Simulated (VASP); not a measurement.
# WS2 in VASP: single point with PBEsol

Aim: the single point of WS2 with PBEsol.

All numbers are computed with VASP 6.6.1; they aren't measurements. Logs are shortened: lines on timing, memory, paths and dates and some standing lists are left out, and cuts for length are marked.

## Step 1: The cell of the first run

The cell holds a sheet with vacuum, 3 atoms: a = 3.169 Å, b = 3.169 Å, c = 30.084 Å, α = 90.00°, β = 90.00°, γ = 120.00°.

## Step 2: Single point, PBEsol

The input, INCAR:

```
ALGO = Normal
DIPOL = 0.5 0.5 0.351
EDIFF = 1E-6
ENCUT = 400
GGA = PS
GGA_COMPAT = F
IDIPOL = 3
ISIF = 2
ISMEAR = 0
LASPH = T
LCHARG = F
LDIPOL = T
LREAL = F
LWAVE = F
NBANDS = 20
NELM = 120
NELMDL = -8
PREC = Accurate
SIGMA = 0.02
```

The input, KPOINTS:

```
k-points
0
Gamma
  12 12 1
```

The input, POSCAR:

```
WS2
1.0
    3.1687650000      0.0000000000      0.0000000000
   -1.5843825000      2.7442309886      0.0000000000
    0.0000000000      0.0000000000     30.0839999998
S W
2 1
Direct
    0.6666666667      0.3333333333      0.2995788242
    0.6666666667      0.3333333333      0.4031867655
    0.3333333333      0.6666666667      0.3513827948
```

Potentials or basis: VASP PAW PBE potentials, release 64 (S, W_sv).

Run with:

```console
$ cat potpaw_PBE.64/S/POTCAR potpaw_PBE.64/W_sv/POTCAR > POTCAR
$ mpirun -np 1 vasp_std > vasp.out
```

OUTCAR:

```text
EDIFF = 1E-6
   ENCUT = 400
   GGA = PS
   ISIF = 2
   ISMEAR = 0
   LASPH = T
   LREAL = F
   NELM = 120
   NELMDL = -8
   PREC = Accurate

 ion  position               nearest neighbor table
   1  0.667  0.333  0.300-   3 2.40   3 2.40   3 2.40
   2  0.667  0.333  0.403-   3 2.40   3 2.40   3 2.40
   3  0.333  0.667  0.351-   1 2.40   1 2.40   1 2.40   2 2.40   2 2.40   2 2.40

  LATTYP: Found a hexagonal cell.
 ALAT       =     3.1687650000
 C/A-ratio  =     9.4939195553

  Lattice vectors:

 A1 = (   3.1687650000,   0.0000000000,   0.0000000000)
 A2 = (  -1.5843825000,   2.7442309886,   0.0000000000)
 A3 = (   0.0000000000,   0.0000000000,  30.0839999998)

Analysis of symmetry for initial positions (statically):
=====================================================================
 Subroutine PRICEL returns:
 Original cell was already a primitive cell.

 Routine SETGRP: Setting up the symmetry group for a
 hexagonal supercell.

 Subroutine GETGRP returns: Found 12 space group operations
 (whereof  6 operations were pure point group operations)
 out of a pool of 24 trial point group operations.

The static configuration has the point symmetry C_3v.
 The point group associated with its full space group is D_3h.

Analysis of symmetry for dynamics (positions and initial velocities):
=====================================================================
 Subroutine PRICEL returns:
 Original cell was already a primitive cell.

 Routine SETGRP: Setting up the symmetry group for a
 hexagonal supercell.

 Subroutine GETGRP returns: Found 12 space group operations
 (whereof  6 operations were pure point group operations)
 out of a pool of 24 trial point group operations.

The dynamic configuration has the point symmetry C_3v.
 The point group associated with its full space group is D_3h.

 Subroutine INISYM returns: Found 12 space group operations
 (whereof  6 operations are pure point group operations),
 and found     1 'primitive' translations

----------------------------------------------------------------------------------------

                                     Primitive cell

  volume of cell :     261.6051

  direct lattice vectors                    reciprocal lattice vectors
     3.168765000  0.000000000  0.000000000     0.315580360  0.182200406  0.000000000
    -1.584382500  2.744230989  0.000000000     0.000000000  0.364400812  0.000000000
     0.000000000  0.000000000 30.084000000     0.000000000  0.000000000  0.033240261

  length of vectors
     3.168765000  3.168765000 30.084000000     0.364400812  0.364400812  0.033240261

  position of ions in fractional coordinates (direct lattice)
     0.666666667  0.333333333  0.299578824
     0.666666667  0.333333333  0.403186766
     0.333333333  0.666666667  0.351382795

  ion indices of the primitive-cell ions
   primitive index   ion index
                 1           1
                 2           2
                 3           3

----------------------------------------------------------------------------------------

 KPOINTS: k-points

Automatic generation of k-mesh.
 Grid dimensions read from file:
 generate k-points for:   12   12    1

 Generating k-lattice:

  Cartesian coordinates                     Fractional coordinates (reciprocal lattice)
     0.026298363  0.015183367  0.000000000     0.083333333  0.000000000  0.000000000
     0.000000000  0.030366734  0.000000000     0.000000000  0.083333333  0.000000000
     0.000000000  0.000000000  0.033240261     0.000000000  0.000000000  1.000000000

  Length of vectors
     0.030366734  0.030366734  0.033240261

  Shift w.r.t. Gamma in fractional coordinates (k-lattice)
     0.000000000  0.000000000  0.000000000

 Subroutine IBZKPT returns following result:
 ===========================================

 Found     19 irreducible k-points:

 Following reciprocal coordinates:
            Coordinates               Weight
  0.000000  0.000000  0.000000      1.000000
  0.083333  0.000000  0.000000      6.000000
  0.166667  0.000000  0.000000      6.000000
  0.250000  0.000000  0.000000      6.000000
  0.333333  0.000000  0.000000      6.000000
  0.416667  0.000000  0.000000      6.000000
[... 11 lines left out ...]
  0.333333  0.250000  0.000000     12.000000
  0.333333  0.333333  0.000000      2.000000
   k-points           NKPTS =     19   k-points in BZ     NKDIM =     19   number of bands    NBANDS=     20
   number of dos      NEDOS =    301   number of ions     NIONS =      3
   total plane-waves  NPLWV = 112896
   dimension x,y,z NGX =    24 NGY =   24 NGZ =  196
   dimension x,y,z NGXF=    48 NGYF=   48 NGZF=  392
   ions per type =               2   1
   NGX,Y,Z   is equivalent  to a cutoff of  12.59, 12.59, 10.83 a.u.
   NGXF,Y,Z  is equivalent  to a cutoff of  25.18, 25.18, 21.66 a.u.
 SYSTEM =  unknown system
   PREC   = accura    normal or accurate (medium, high low for compatibility)
   ISTART =      0    job   : 0-new  1-cont  2-samecut
   ICHARG =      2    charge: 1-file 2-atom 10-const
   ISPIN  =      1    spin polarized calculation?
   LNONCOLLINEAR =      F non collinear calculations
   LSORBIT =      F    spin-orbit coupling
   LASPH  =      T    aspherical Exc in radial PAW
   ENCUT  =  400.0 eV  29.40 Ry    5.42 a.u.   5.17  5.17 49.06*2*pi/ulx,y,z
   NELM   =    120;   NELMIN=  2; NELMDL= -8     # of ELM steps
   EDIFF  = 0.1E-05   stopping-criterion for ELM
   LREAL  =      F    real-space projection
   EDIFFG = 0.1E-04   stopping-criterion for IOM
   NSW    =      0    number of steps for IOM
   IBRION =     -1    ionic relax: 0-MD 1-quasi-New 2-CG
   NFREE  =      0    steps in history (QN), initial steepest desc. (CG)
   ISIF   =      2    stress and relaxation
   ISYM   =      2    0-nonsym 1-usesym 2-fastsym
   POTIM  = 0.5000    time-step for ionic-motion
   TEBEG  =    0.0;   TEEND  =   0.0 temperature during run
   PSTRESS=    0.0 pullay stress
   NELECT =      26.0000    total number of electrons
   NUPDOWN=      -1.0000    fix difference up-down
   EMIN   =  10.00;   EMAX   =-10.00  energy-range for DOS
   EFERMI =   0.00;   METHOD = LEGACY
   ISMEAR =     0;   SIGMA  =   0.02  broadening in eV -4-tet -1-fermi 0-gaus
   EFERMI_NEDOS =   21; number of points for ismear=-14 and -15
   IALGO  =     38    algorithm
   IMIX   =      4    mixing-type and parameters
     AMIX     =   0.40;   BMIX     =  1.00
     AMIX_MAG =   1.60;   BMIX_MAG =  1.00
  volume/ion in A,a.u.               =      87.20       588.47
  Fermi-wavevector in a.u.,A,eV,Ry     =   0.758317  1.433010  7.823948  0.575044
  Thomas-Fermi vector in A             =   1.856860
   LORBIT       =      0    0 simple, 1 ext, 2 COOP (PROOUT), +10 PAW based schemes
   GGA     = PS    functional components
   LHFCALC =     F    Hartree Fock is set to
   AEXX    =    0.0000 exact exchange contribution
   IVDW    =     0    specifies the selected vdW correction
   LEPSILON=     F    determine dielectric tensor
   LRPA    =     F    only Hartree local field effects (RPA)
 non-spin polarized calculation
 Gauss-broadening in eV      SIGMA  =   0.02
  energy-cutoff  :      400.00
  volume of cell :      261.61
 maximum number of plane-waves:      4777
 NGX is ok and might be reduce to    24

 dipolmoment           0.000000      0.000000     -0.000026 electrons x Angstroem

 number of electron      25.9999998 magnetization

 dipolmoment           0.000000      0.000000      0.000005 electrons x Angstroem

 Free energy of the ion-electron system (eV)
  ---------------------------------------------------
  ext. energy  EPLUGINS =         0.00000000
  ---------------------------------------------------
  free energy    TOTEN  =       -25.24267572 eV

  energy without entropy =      -25.24267572  energy(sigma->0) =      -25.24267572

 E-fermi :  -3.0281     XC(G=0):  -2.5980

 val. band max:       -3.2013663864   @ k =   0.3333   0.3333   0.0000
 cond. band min:      -1.3656206510   @ k =   0.3333   0.3333   0.0000
 fundamental gap:      1.8357457355
 Fermi energy:        -3.0280539184

 k-point     1 :       0.0000    0.0000    0.0000
  band No.  band energies     occupation
      1     -77.1281      2.00000
      2     -41.3874      2.00000
      3     -41.2198      2.00000
      4     -41.2198      2.00000
      5     -18.0190      2.00000
      6     -16.3153      2.00000
[... 12 lines left out ...]
     19       2.2469      0.00000
     20       2.4351      0.00000

 k-point     2 :       0.0833    0.0000    0.0000
  band No.  band energies     occupation
      1     -77.1269      2.00000
      2     -41.3830      2.00000
      3     -41.2441      2.00000
      4     -41.2254      2.00000
      5     -17.9010      2.00000
      6     -16.2730      2.00000
[... 12 lines left out ...]
     19       2.3857      0.00000
     20       2.6883      0.00000

 k-point     3 :       0.1667    0.0000    0.0000
  band No.  band energies     occupation
      1     -77.1236      2.00000
      2     -41.3710      2.00000
      3     -41.3098      2.00000
      4     -41.2408      2.00000
      5     -17.5651      2.00000
      6     -16.1528      2.00000
[... 12 lines left out ...]
     19       2.7896      0.00000
     20       3.1513      0.00000

 k-point     4 :       0.2500    0.0000    0.0000
  band No.  band energies     occupation
      1     -77.1191      2.00000
      2     -41.3985      2.00000
      3     -41.3546      2.00000
      4     -41.2616      2.00000
      5     -17.0656      2.00000
      6     -15.9761      2.00000
[... 314 lines left out ...]
 k-point    18 :       0.3333    0.2500    0.0000
  band No.  band energies     occupation
      1     -77.1084      2.00000
      2     -41.5114      2.00000
      3     -41.4054      2.00000
      4     -41.3157      2.00000
      5     -15.5914      2.00000
      6     -15.4352      2.00000
[... 12 lines left out ...]
     19       4.5959      0.00000
     20       5.9741      0.00000

 k-point    19 :       0.3333    0.3333    0.0000
  band No.  band energies     occupation
      1     -77.1078      2.00000
      2     -41.4837      2.00000
      3     -41.4478      2.00000
      4     -41.3135      2.00000
      5     -15.4948      2.00000
      6     -15.3919      2.00000
[... 12 lines left out ...]
     19       3.9260      0.00000
     20       6.1694      0.00000

------------------------ aborting loop because EDIFF is reached ----------------------------------------

 vacuum level on the upper side and lower side of the slab       (xc-potential included)        -0.008        -0.009

  FORCE on cell =-STRESS in cart. coord.  units (eV):
  Direction    XX          YY          ZZ          XY          YZ          ZX
  --------------------------------------------------------------------------------------
  -------------------------------------------------------------------------------------
  Total       -0.6798010     -0.6798010      0.0440102      0.0000000      0.0000000      0.0000000
  in kB       -4.1633805     -4.1633805      0.2695365      0.0000000      0.0000000      0.0000000
  external PRESSURE =      -2.6857415 kB  Pullay stress =       0.0000000 kB

 VOLUME and BASIS-vectors are now :
 -----------------------------------------------------------------------------
  energy-cutoff  :      400.00
  volume of cell :      261.61
      direct lattice vectors                 reciprocal lattice vectors
     3.168765000  0.000000000  0.000000000     0.315580360  0.182200406  0.000000000
    -1.584382500  2.744230989  0.000000000     0.000000000  0.364400812  0.000000000
     0.000000000  0.000000000 30.084000000     0.000000000  0.000000000  0.033240261

 POSITION                                       TOTAL-FORCE (eV/Angst)
 -----------------------------------------------------------------------------------
      1.58438      0.91474      9.01253         0.000000      0.000000     -0.022275
      1.58438      0.91474     12.12947        -0.000000      0.000000      0.022275
     -0.00000      1.82949     10.57100         0.000000      0.000000     -0.000000
 -----------------------------------------------------------------------------------
    total drift:                               -0.000000      0.000000      0.000202

  FREE ENERGIE OF THE ION-ELECTRON SYSTEM (eV)
  ---------------------------------------------------
  free  energy   TOTEN  =       -25.2426757220 eV

  energy  without entropy=      -25.2426757220  energy(sigma->0) =      -25.24267572

 vacuum level on the upper side and lower side of the slab         2.529         2.529
```

It took 2.3 min on 1 thread of Intel Xeon 8481C, shared host; peak memory 0.34 GiB.

Results:

| Item | Value |
| --- | --- |
| Free energy | -25.2427 eV |
| Largest force | 0.022 eV/Å |
| Band gap on the k mesh | 1.84 eV |

Forces on the atoms (eV/Å):
```
S    0.000  0.000 -0.022
S    0.000  0.000  0.022
W    0.000  0.000  0.000
```

Levels at points of the mesh, in eV from the valence-band top:
| k point | band 9 | band 10 | band 11 | band 12 | band 13 | band 14 | band 15 | band 16 | band 17 | band 18 |
| --- | --- | --- | --- | --- | --- | --- | --- | --- | --- | --- |
| (0.00, 0.00, 0.00) | -2.89 | -2.10 | -1.62 | -1.62 | -0.03 | 2.94 | 2.94 | 3.14 | 3.14 | 5.07 |
| (0.50, 0.00, 0.00) | -4.47 | -3.45 | -2.11 | -1.24 | -0.94 | 2.91 | 3.37 | 4.09 | 4.84 | 5.12 |

Caveat: the PAW data sets were made with another functional, which shifts forces and pressure a little; spin-orbit coupling is left out, which moves the levels of the heavy elements.
